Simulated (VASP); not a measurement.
Wanted: the native input for a VASP 6.6.1 run.

```
Task                   : relaxation of cell and atoms
Functional             : PBE
Potentials or basis    : VASP PAW PBE potentials, release 64 (Be, Si, Sb)
Cutoff                 : 600 eV
k mesh                 : 8 × 8 × 8
Occupations            : fermi-dirac, width 0.02 eV
Spin                   : no spin polarisation
Dipole correction      : no
Further INCAR settings : ALGO = Normal; EDIFF = 1e-07; IBRION = 2; EDIFFG = -0.005; NSW = 80; ISIF = 3
```

The structure of BeSiSb2 lies in POSCAR:

```
BeSiSb2
1.0
    1.9568565307      1.1297916448      6.3910666667
   -1.9568565307      1.1297916448      6.3910666667
    0.0000000000     -2.2595832895      6.3910666667
Be Si Sb
1 1 2
Direct
    1.0000000000      0.0000000000      0.0000000000
    0.5000000000      0.5000000000      0.5000000000
    0.3750000000      0.3750000000      0.3750000000
    0.8750000000      0.8750000000      0.8750000000
```

These files were run (other wordings do the same):

INCAR

```
PREC     = Accurate       # precision mode
ENCUT    = 600            # plane-wave cutoff, eV
EDIFF    = 1E-7           # SCF threshold, eV
ISMEAR   = -1             # smearing method
SIGMA    = 0.02           # smearing width, eV
LREAL    = F              # projectors in reciprocal space
LASPH    = T              # aspherical terms in the spheres
NELM     = 100            # most SCF steps
ALGO     = Normal         # electronic algorithm
ISIF     = 3              # what is computed and relaxed
LWAVE    = F              # write WAVECAR
LCHARG   = F              # write CHGCAR
GGA      = PE             # functional
IBRION   = 2              # ionic algorithm
NSW      = 80             # ionic steps
EDIFFG   = -0.005         # ionic threshold
```

KPOINTS

```
Automatic mesh
0
Gamma
  8 8 8
```

Potentials or basis: VASP PAW PBE potentials, release 64 (Be, Si, Sb).

Command:

```console
$ cat potpaw_PBE.64/Be/POTCAR potpaw_PBE.64/Si/POTCAR potpaw_PBE.64/Sb/POTCAR > POTCAR
$ mpirun -np 1 vasp_std > vasp.out
```

Results of the run:

```yaml
Relaxed_volume: 25.04 Å³/atom
Relaxed_cell: a = 7.158 Å, b = 7.158 Å, c = 7.158 Å, α = 33.62°, β = 33.62°, γ = 33.62°
Space_group_after_relaxing_to_0.05_Å: R3m (No. 160)
Energy_gained_by_relaxing: 312.9 meV/atom
Ionic_steps: 15
Pressure_after_relaxing: 0.0 GPa
Largest_force_after_relaxing: 0.004 eV/Å
Band_gap_on_the_k_mesh: zero (band 8 reaches 5.85 eV, above the bottom of band 9 at 5.34 eV)
```

Caveat: the volume moved by over 15 % at a fixed basis, so the end points are rough; spin-orbit coupling is left out, which moves the levels of the heavy elements.

Wall time 34 min on 1 thread of AMD EPYC 7R43 64-Core Processor (Zen 3) (shared host), peak memory 0.49 GiB.
